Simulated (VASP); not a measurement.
Wanted: the native input for a VASP 6.6.1 run.

```
Task                   : single point
Functional             : r2SCAN
Dispersion             : rVV10
Potentials or basis    : VASP PAW PBE potentials, release 64 (C, O)
Cutoff                 : 520 eV
k mesh                 : 6 × 6 × 1
Occupations            : gaussian, width 0.05 eV
Spin                   : no spin polarisation
Dipole correction      : yes
Further INCAR settings : ALGO = Normal; EDIFF = 1e-06; NBANDS = 42
```

The system is C13O, a slab with vacuum.

```
C O
1.0
     3.69000    2.13042    0.00000
    -3.69000    2.13042    0.00000
     0.00000    0.00000   21.35000
C O
13 1
Cartesian
  0.0000 0.0000 12.3500
  0.0000 1.4203 12.3500
  0.0000 0.0000 9.0000
  1.2300 0.7101 9.0000
  -1.2300 2.1304 12.3500
  -1.2300 3.5507 12.3500
  -1.2300 2.1304 9.0000
  0.0000 2.8406 9.0000
  1.2300 2.1304 12.3500
  1.2300 3.5507 12.3500
  1.2300 2.1304 9.0000
  2.4600 2.8406 9.0000
  0.7100 0.7901 15.5300
  1.8000 0.7101 15.5000
```

One way to write it, as run:

POSCAR

```
C13O
1.0
    3.6900000000      2.1304224933      0.0000000000
   -3.6900000000      2.1304224933      0.0000000000
    0.0000000000      0.0000000000     21.3500000000
C O
13 1
Direct
    0.0000000000      0.0000000000      0.5784543326
    0.3333333333      0.3333333333      0.5784543326
    0.0000000000      0.0000000000      0.4215456674
    0.3333333333      0.0000000000      0.4215456674
    0.3333333333      0.6666666667      0.5784543326
    0.6666666667      1.0000000000      0.5784543326
    0.3333333333      0.6666666667      0.4215456674
    0.6666666667      0.6666666667      0.4215456674
    0.6666666667      0.3333333333      0.5784543326
    1.0000000000      0.6666666667      0.5784543326
    0.6666666667      0.3333333333      0.4215456674
    1.0000000000      0.3333333333      0.4215456674
    0.2816482473      0.0892363232      0.7274004684
    0.4105691057     -0.0772357724      0.7259953162
```

INCAR.step1

```
PREC     = Accurate       # precision mode
ENCUT    = 520            # plane-wave cutoff, eV
ISMEAR   = 0              # smearing method
SIGMA    = 0.05           # smearing width, eV
LREAL    = False          # projectors in reciprocal space
LASPH    = True           # aspherical terms in the spheres
NELM     = 100            # most SCF steps
LDIPOL   = True         
IDIPOL   = 3            
DIPOL    = 0.5 0.5 0.532
NBANDS   = 42             # bands
GGA      = PE             # functional
ALGO     = Normal         # electronic algorithm
EDIFF    = 1E-4           # SCF threshold, eV
LWAVE    = True           # write WAVECAR
LCHARG   = False          # write CHGCAR
```

INCAR.step2

```
PREC     = Accurate       # precision mode
ENCUT    = 520            # plane-wave cutoff, eV
EDIFF    = 1E-6           # SCF threshold, eV
ISMEAR   = 0              # smearing method
SIGMA    = 0.05           # smearing width, eV
LREAL    = False          # projectors in reciprocal space
LASPH    = True           # aspherical terms in the spheres
NELM     = 100            # most SCF steps
ALGO     = Normal         # electronic algorithm
ISIF     = 2              # what is computed and relaxed
LWAVE    = False          # write WAVECAR
LCHARG   = False          # write CHGCAR
LDIPOL   = True         
IDIPOL   = 3            
DIPOL    = 0.5 0.5 0.532
METAGGA  = R2SCAN         # meta-GGA
LMIXTAU  = True         
LUSE_VDW = True         
IVDW_NL  = 2            
BPARAM   = 11.95        
CPARAM   = 0.0093       
NBANDS   = 42             # bands
ISTART   = 1
```

KPOINTS

```
regular mesh
0
Gamma
  6 6 1
```

Potentials or basis: VASP PAW PBE potentials, release 64 (C, O).

The run is started by

```sh
$ cat potpaw_PBE.64/C/POTCAR potpaw_PBE.64/O/POTCAR > POTCAR
$ cp INCAR.step1 INCAR
$ mpirun -np 1 vasp_std > vasp.out
$ cp INCAR.step2 INCAR
$ mpirun -np 1 vasp_std > vasp.out
```

It gave:

```
Largest force          : 5.908 eV/Å
Band gap on the k mesh : zero (filled and empty bands touch)
```

Caveat: the PAW data sets were made with another functional, which shifts forces and pressure a little.

Run time: 22 min on 1 thread of Intel(R) Xeon(R) 6975P-C (Granite Rapids) (shared host), peak memory 1.1 GiB.
